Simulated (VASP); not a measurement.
# ZrSnSe4 (an interface model) in VASP: single point with PBE+D4

Aim: the single point of ZrSnSe4 (an interface model) with PBE+D4.

All numbers are computed with VASP 6.6.1; they aren't measurements. Logs are shortened: lines on timing, memory, paths and dates and some standing lists are left out, and cuts for length are marked.

### Step 1. The cell of the first run

The cell holds layers of an interface, 6 atoms: a = 3.792 Å, b = 3.792 Å, c = 24.540 Å, α = 90.00°, β = 90.00°, γ = 120.00°.

### Step 2. Single point, PBE+D4

Contents of INCAR:

```
PREC = Accurate
ENCUT = 400
EDIFF = 1E-6
ISMEAR = 0
SIGMA = 0.04
LREAL = F
LASPH = T
NELM = 120
ALGO = Normal
ISIF = 2
LWAVE = F
LCHARG = F
LDIPOL = T
IDIPOL = 3
DIPOL = 0.5 0.5 0.500
GGA = PE
IVDW = 13
NBANDS = 34
GGA_COMPAT = F
NELMDL = -8
```

Contents of KPOINTS:

```
Automatic mesh
0
Gamma
  12 12 1
```

Contents of POSCAR:

```
ZrSnSe4
1.0
    3.7916620937      0.0000000000      0.0000000000
   -1.8958310468      3.2836756957      0.0000000000
    0.0000000000      0.0000000000     24.5400000000
Se Sn Zr
4 1 1
Direct
    0.3333333333      0.6666666667      0.3097412950
    0.6666666667      0.3333333333      0.4407703144
    0.0000000000      0.0000000000      0.5609110138
    0.6666666667      0.3333333333      0.6894021901
    0.0000000000      0.0000000000      0.3752464783
    0.3333333333      0.6666666667      0.6251512023
```

Potentials or basis: VASP PAW PBE potentials, release 64 (Se, Sn_d, Zr_sv).

On the command line:

```bash
$ cat potpaw_PBE.64/Se/POTCAR potpaw_PBE.64/Sn_d/POTCAR potpaw_PBE.64/Zr_sv/POTCAR > POTCAR
$ mpirun -np 1 vasp_std > vasp.out
```

OUTCAR:

```text
PREC = Accurate
   ENCUT = 400
   EDIFF = 1E-6
   ISMEAR = 0
   LREAL = F
   LASPH = T
   NELM = 120
   ISIF = 2
   GGA = PE
   IVDW = 13
   NELMDL = -8

 ion  position               nearest neighbor table
   1  0.333  0.667  0.310-   5 2.72   5 2.72   5 2.72
   2  0.667  0.333  0.441-   5 2.72   5 2.72   5 2.72
   3  0.000  0.000  0.561-   6 2.70   6 2.70   6 2.70
   4  0.667  0.333  0.689-   6 2.70   6 2.70   6 2.70
   5  0.000  0.000  0.375-   1 2.72   1 2.72   1 2.72   2 2.72   2 2.72   2 2.72
   6  0.333  0.667  0.625-   3 2.70   3 2.70   3 2.70   4 2.70   4 2.70   4 2.70

  LATTYP: Found a hexagonal cell.
 ALAT       =     3.7916620937
 C/A-ratio  =     6.4720957178

  Lattice vectors:

 A1 = (   3.7916620937,   0.0000000000,   0.0000000000)
 A2 = (  -1.8958310468,   3.2836756957,   0.0000000000)
 A3 = (   0.0000000000,   0.0000000000,  24.5400000000)

Analysis of symmetry for initial positions (statically):
=====================================================================
 Subroutine PRICEL returns:
 Original cell was already a primitive cell.

 Routine SETGRP: Setting up the symmetry group for a
 hexagonal supercell.

 Subroutine GETGRP returns: Found  6 space group operations
 (whereof  6 operations were pure point group operations)
 out of a pool of 24 trial point group operations.

The static configuration has the point symmetry C_3v.

Analysis of symmetry for dynamics (positions and initial velocities):
=====================================================================
 Subroutine PRICEL returns:
 Original cell was already a primitive cell.

 Routine SETGRP: Setting up the symmetry group for a
 hexagonal supercell.

 Subroutine GETGRP returns: Found  6 space group operations
 (whereof  6 operations were pure point group operations)
 out of a pool of 24 trial point group operations.

The dynamic configuration has the point symmetry C_3v.

 Subroutine INISYM returns: Found  6 space group operations
 (whereof  6 operations are pure point group operations),
 and found     1 'primitive' translations

----------------------------------------------------------------------------------------

                                     Primitive cell

  volume of cell :     305.5374

  direct lattice vectors                    reciprocal lattice vectors
     3.791662094  0.000000000  0.000000000     0.263736582  0.152268387  0.000000000
    -1.895831047  3.283675696  0.000000000     0.000000000  0.304536773  0.000000000
     0.000000000  0.000000000 24.540000000     0.000000000  0.000000000  0.040749796

  length of vectors
     3.791662094  3.791662094 24.540000000     0.304536773  0.304536773  0.040749796

  position of ions in fractional coordinates (direct lattice)
     0.333333333  0.666666667  0.309741295
     0.666666667  0.333333333  0.440770314
     0.000000000  0.000000000  0.560911014
     0.666666667  0.333333333  0.689402190
     0.000000000  0.000000000  0.375246478
     0.333333333  0.666666667  0.625151202

  ion indices of the primitive-cell ions
   primitive index   ion index
                 1           1
                 2           2
                 3           3
                 4           4
                 5           5
                 6           6

----------------------------------------------------------------------------------------

 KPOINTS: Automatic mesh

Automatic generation of k-mesh.
 Grid dimensions read from file:
 generate k-points for:   12   12    1

 Generating k-lattice:

  Cartesian coordinates                     Fractional coordinates (reciprocal lattice)
     0.021978048  0.012689032  0.000000000     0.083333333 -0.000000000  0.000000000
     0.000000000  0.025378064  0.000000000     0.000000000  0.083333333  0.000000000
     0.000000000  0.000000000  0.040749796     0.000000000  0.000000000  1.000000000

  Length of vectors
     0.025378064  0.025378064  0.040749796

  Shift w.r.t. Gamma in fractional coordinates (k-lattice)
     0.000000000  0.000000000  0.000000000

 Subroutine IBZKPT returns following result:
 ===========================================

 Found     19 irreducible k-points:

 Following reciprocal coordinates:
            Coordinates               Weight
  0.000000  0.000000  0.000000      1.000000
  0.083333  0.000000  0.000000      6.000000
  0.166667 -0.000000  0.000000      6.000000
  0.250000  0.000000  0.000000      6.000000
  0.333333  0.000000  0.000000      6.000000
  0.416667  0.000000  0.000000      6.000000
[... 11 lines left out ...]
  0.333333  0.250000  0.000000     12.000000
  0.333333  0.333333  0.000000      2.000000
   k-points           NKPTS =     19   k-points in BZ     NKDIM =     19   number of bands    NBANDS=     34
   number of dos      NEDOS =    301   number of ions     NIONS =      6
   total plane-waves  NPLWV = 125440
   dimension x,y,z NGX =    28 NGY =   28 NGZ =  160
   dimension x,y,z NGXF=    56 NGYF=   56 NGZF=  320
   ions per type =               4   1   1
   NGX,Y,Z   is equivalent  to a cutoff of  12.28, 12.28, 10.84 a.u.
   NGXF,Y,Z  is equivalent  to a cutoff of  24.55, 24.55, 21.68 a.u.
 SYSTEM =  unknown system
   PREC   = accura    normal or accurate (medium, high low for compatibility)
   ISTART =      0    job   : 0-new  1-cont  2-samecut
   ICHARG =      2    charge: 1-file 2-atom 10-const
   ISPIN  =      1    spin polarized calculation?
   LNONCOLLINEAR =      F non collinear calculations
   LSORBIT =      F    spin-orbit coupling
   LASPH  =      T    aspherical Exc in radial PAW
   ENCUT  =  400.0 eV  29.40 Ry    5.42 a.u.   6.18  6.18 40.02*2*pi/ulx,y,z
   NELM   =    120;   NELMIN=  2; NELMDL= -8     # of ELM steps
   EDIFF  = 0.1E-05   stopping-criterion for ELM
   LREAL  =      F    real-space projection
   EDIFFG = 0.1E-04   stopping-criterion for IOM
   NSW    =      0    number of steps for IOM
   IBRION =     -1    ionic relax: 0-MD 1-quasi-New 2-CG
   NFREE  =      0    steps in history (QN), initial steepest desc. (CG)
   ISIF   =      2    stress and relaxation
   ISYM   =      2    0-nonsym 1-usesym 2-fastsym
   POTIM  = 0.5000    time-step for ionic-motion
   TEBEG  =    0.0;   TEEND  =   0.0 temperature during run
   PSTRESS=    0.0 pullay stress
   NELECT =      50.0000    total number of electrons
   NUPDOWN=      -1.0000    fix difference up-down
   EMIN   =  10.00;   EMAX   =-10.00  energy-range for DOS
   EFERMI =   0.00;   METHOD = LEGACY
   ISMEAR =     0;   SIGMA  =   0.04  broadening in eV -4-tet -1-fermi 0-gaus
   EFERMI_NEDOS =   21; number of points for ismear=-14 and -15
   IALGO  =     38    algorithm
   IMIX   =      4    mixing-type and parameters
     AMIX     =   0.40;   BMIX     =  1.00
     AMIX_MAG =   1.60;   BMIX_MAG =  1.00
  volume/ion in A,a.u.               =      50.92       343.64
  Fermi-wavevector in a.u.,A,eV,Ry     =   0.895454  1.692163 10.909670  0.801838
  Thomas-Fermi vector in A             =   2.017788
   LORBIT       =      0    0 simple, 1 ext, 2 COOP (PROOUT), +10 PAW based schemes
   GGA     = PE    functional components
   LHFCALC =     F    Hartree Fock is set to
   AEXX    =    0.0000 exact exchange contribution
   IVDW    =    13    specifies the selected vdW correction
   LEPSILON=     F    determine dielectric tensor
   LRPA    =     F    only Hartree local field effects (RPA)
 non-spin polarized calculation
 Gauss-broadening in eV      SIGMA  =   0.04
  energy-cutoff  :      400.00
  volume of cell :      305.54
 maximum number of plane-waves:      5580
 NGX is ok and might be reduce to    28
   NGX = 13   NGY = 13   NGZ = 81

 dipolmoment           0.000000      0.000000     -0.000014 electrons x Angstroem

 number of electron      50.0000011 magnetization

 dipolmoment           0.000000      0.000000      0.005240 electrons x Angstroem

 Free energy of the ion-electron system (eV)
  ---------------------------------------------------
  ext. energy  EPLUGINS =         0.00000000
  ---------------------------------------------------
  free energy    TOTEN  =       -31.39221062 eV

  energy without entropy =      -31.39221062  energy(sigma->0) =      -31.39221062

 E-fermi :  -0.4234     XC(G=0):  -5.1960

 val. band max:       -0.5956599962   @ k =   0.0000   0.0000   0.0000
 cond. band min:      -0.1733022479   @ k =   0.5000   0.0000   0.0000
 fundamental gap:      0.4223577483
 Fermi energy:        -0.4233654908

 k-point     1 :       0.0000    0.0000    0.0000
  band No.  band energies     occupation
      1     -49.9993      2.00000
      2     -28.0416      2.00000
      3     -27.9328      2.00000
      4     -27.9328      2.00000
      5     -22.1232      2.00000
      6     -22.1232      2.00000
[... 26 lines left out ...]
     33       3.9236      0.00000
     34       3.9247      0.00000

 k-point     2 :       0.0833    0.0000    0.0000
  band No.  band energies     occupation
      1     -49.9985      2.00000
      2     -28.0387      2.00000
      3     -27.9451      2.00000
      4     -27.9354      2.00000
      5     -22.1258      2.00000
      6     -22.1202      2.00000
[... 26 lines left out ...]
     33       3.8428      0.00000
     34       3.9258      0.00000

 k-point     3 :       0.1667   -0.0000    0.0000
  band No.  band energies     occupation
      1     -49.9963      2.00000
      2     -28.0309      2.00000
      3     -27.9787      2.00000
      4     -27.9427      2.00000
      5     -22.1338      2.00000
      6     -22.1126      2.00000
[... 26 lines left out ...]
     33       4.1167      0.00000
     34       4.2874      0.00000
[... 519 lines left out ...]
 k-point    18 :       0.3333    0.2500    0.0000
  band No.  band energies     occupation
      1     -49.9861      2.00000
      2     -28.0802      2.00000
      3     -28.0271      2.00000
      4     -27.9943      2.00000
      5     -22.1486      2.00000
      6     -22.1205      2.00000
[... 26 lines left out ...]
     33       4.5773      0.00000
     34       5.4662      0.00000

 k-point    19 :       0.3333    0.3333    0.0000
  band No.  band energies     occupation
      1     -49.9857      2.00000
      2     -28.0574      2.00000
      3     -28.0572      2.00000
      4     -27.9930      2.00000
      5     -22.1351      2.00000
      6     -22.1349      2.00000
[... 26 lines left out ...]
     33       4.5242      0.00000
     34       5.7301      0.00000

------------------------ aborting loop because EDIFF is reached ----------------------------------------

 vacuum level on the upper side and lower side of the slab       (xc-potential included)         0.026        -0.090

  DFT-D4 for vdW energy calculation

  Edisp (eV):   -1.83857

  FORCE on cell =-STRESS in cart. coord.  units (eV):
  Direction    XX          YY          ZZ          XY          YZ          ZX
  --------------------------------------------------------------------------------------
  -------------------------------------------------------------------------------------
  Total       0.00395     0.00395     0.02087     0.00000     0.00000     0.00000
  in kB       0.02073     0.02073     0.10943     0.00000     0.00000     0.00000
  external pressure =        0.05 kB  Pullay stress =        0.00 kB

 VOLUME and BASIS-vectors are now :
 -----------------------------------------------------------------------------
  energy-cutoff  :      400.00
  volume of cell :      305.54
      direct lattice vectors                 reciprocal lattice vectors
     3.791662094  0.000000000  0.000000000     0.263736582  0.152268387  0.000000000
    -1.895831047  3.283675696  0.000000000     0.000000000  0.304536773  0.000000000
     0.000000000  0.000000000 24.540000000     0.000000000  0.000000000  0.040749796

 POSITION                                       TOTAL-FORCE (eV/Angst)
 -----------------------------------------------------------------------------------
     -0.00000      2.18912      7.60105        -0.000000     -0.000000     -0.012192
      1.89583      1.09456     10.81650         0.000000     -0.000000      0.010110
      0.00000      0.00000     13.76476        -0.000000      0.000000     -0.013893
      1.89583      1.09456     16.91793         0.000000     -0.000000      0.017342
      0.00000      0.00000      9.20855         0.000000     -0.000000     -0.002703
     -0.00000      2.18912     15.34121        -0.000000     -0.000000      0.001336
 -----------------------------------------------------------------------------------
    total drift:                                0.000000     -0.000000     -0.000635

  FREE ENERGIE OF THE ION-ELECTRON SYSTEM (eV)
  ---------------------------------------------------
  free  energy   TOTEN  =       -33.2307826596 eV

  energy  without entropy=      -33.2307826596  energy(sigma->0) =      -33.23078266

 vacuum level on the upper side and lower side of the slab         5.049         4.971
```

It took 9.4 min on 1 thread of Intel Xeon 8259CL, shared host; peak memory 0.42 GiB.

Results:

```yaml
Free_energy: -33.2308 eV
Largest_force: 0.017 eV/Å
Band_gap_on_the_k_mesh: 0.42 eV (least direct gap 1.11 eV)
Dispersion_energy_per_atom: -0.306 eV
```

Forces on the atoms (eV/Å):
```
Se   0.000  0.000 -0.012
Se   0.000  0.000  0.010
Se   0.000  0.000 -0.014
Se   0.000  0.000  0.017
Sn   0.000  0.000 -0.003
Zr   0.000  0.000  0.001
```

Caveat: spin-orbit coupling is left out, which moves the levels of the heavy elements.
